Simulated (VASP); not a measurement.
**MgSe: single point with r2SCAN**

The system is MgSe.

```xyz
4
Lattice="4.2645 0.0000 0.0000 -2.1322 3.6931 0.0000 0.0000 0.0000 6.7727" Properties=species:S:1:pos:R:3 pbc="T T T"
Mg    2.1322    1.2310    3.3737
Mg    0.0000    2.4621    6.7601
Se    2.1322    1.2310    5.9388
Se    0.0000    2.4621    2.5524
```

This cell differs from its parent crystal: in-plane strain +0.01.

- Program: VASP 6.6.1
- Task: single point
- Functional: r2SCAN
- Potentials or basis: VASP PAW PBE potentials, release 64 (Mg, Se)
- Cutoff: 660 eV
- k mesh: 6 × 6 × 4
- Occupations: gaussian, width 0.01 eV
- Spin: no spin polarisation

The pressure is -0.9 GPa and the largest force is 0.104 eV/Å. The band gap on the k mesh is 3.25 eV.

Forces on the atoms (eV/Å):
```
Mg   0.000  0.000 -0.104
Mg   0.000  0.000 -0.104
Se   0.000  0.000  0.104
Se   0.000  0.000  0.104
```

Stress tensor (GPa, compression positive):
```
-1.32  0.00  0.00
 0.00 -1.32  0.00
 0.00  0.00  0.06
```

Levels at points of the mesh, in eV from the valence-band top:
```tsv
k point	band 4	band 5	band 6	band 7	band 8	band 9	band 10	band 11	band 12	band 13
(0.00, 0.00, 0.00)	-0.58	-0.58	-0.11	-0.11	0.00	3.25	4.44	7.29	7.29	8.10
(0.50, 0.00, 0.00)	-2.47	-1.94	-1.27	-0.97	-0.46	4.63	5.21	5.69	7.35	8.52
(0.00, 0.00, 0.50)	-1.96	-0.35	-0.35	-0.35	-0.35	4.71	4.71	7.47	7.47	7.47
(0.50, 0.00, 0.50)	-3.12	-0.91	-0.91	-0.84	-0.84	4.56	4.56	6.18	6.18	9.14
```

It took 5.1 min on 1 thread of Intel Xeon 8259CL (shared host), peak memory 0.32 GiB.

Caveat: the cell differs from its parent crystal (in-plane strain +0.01); the PAW data sets were made with another functional, which shifts forces and pressure a little.
